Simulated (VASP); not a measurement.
PtS2: relaxation of cell and atoms with LDA

The system is PtS2, a slab with vacuum.

```
CELL_PARAMETERS angstrom
3.57545 0.00000 0.00000
-1.78773 3.09643 0.00000
0.00000 0.00000 29.68496
ATOMIC_POSITIONS crystal
Pt 0.00000 0.00000 0.30318
S 0.33333 0.66667 0.34456
S 0.66667 0.33333 0.26181
```

```
Program                : VASP 6.6.1
Task                   : relaxation of cell and atoms
Functional             : LDA
Potentials or basis    : VASP PAW LDA potentials, release 64 (Pt, S)
Cutoff                 : 500 eV
k mesh                 : 12 × 12 × 1
Occupations            : fermi-dirac, width 0.02 eV
Spin                   : no spin polarisation
Dipole correction      : yes
Further INCAR settings : ALGO = Normal; EDIFF = 1e-07; NELMDL = -8; IBRION = 2; EDIFFG = -0.005; NSW = 80; ISIF = 3
```

* Relaxed cell: a = 3.511 Å, b = 3.511 Å, c = 29.685 Å, α = 90.00°, β = 90.00°, γ = 120.00°
* Space group after relaxing (to 0.1 Å): P-3m1 (No. 164)
* Energy gained by relaxing: 20.1 meV/atom
* Ionic steps: 6
* Band gap on the k mesh: 1.78 eV (least direct gap 1.95 eV)

Step by step:
```tsv
step	energy change (eV)	largest force (eV/Å)	pressure (GPa)	volume (Å³)
1	0.0000	0.6598	-1.15	328.65
2	0.0771	1.1399	2.11	300.52
3	-0.0602	0.0229	-0.03	316.98
4	-0.0602	0.0090	0.00	316.75
5	-0.0602	0.0055	0.00	316.82
6	-0.0602	0.0010	0.00	316.96
```

Final structure:
```
Pt S
1.0
     3.51130    0.00000    0.00000
    -1.75565    3.04087    0.00000
     0.00000    0.00000   29.68496
Pt S
1 2
Direct
  0.00000 0.00000 0.30318
  0.33333 0.66667 0.34406
  0.66667 0.33333 0.26231
```

Levels at points of the mesh, in eV from the valence-band top:
```tsv
k point	band 7	band 8	band 9	band 10	band 11	band 12	band 13	band 14	band 15
(0.00, 0.00, 0.00)	-3.10	-0.80	-0.78	-0.27	-0.27	3.38	3.38	5.50	5.71
(0.50, 0.00, 0.00)	-2.33	-2.26	-2.12	-1.76	-1.48	2.97	3.13	5.51	6.58
```

It took 6.6 min on 1 thread of AMD EPYC 9R45 96-Core Processor (Zen 5), with other jobs on the host, peak memory 0.36 GiB.

Caveat: the relaxation moved the vacuum too, so the length across it says nothing of the material; spin-orbit coupling is left out, which moves the levels of the heavy elements.
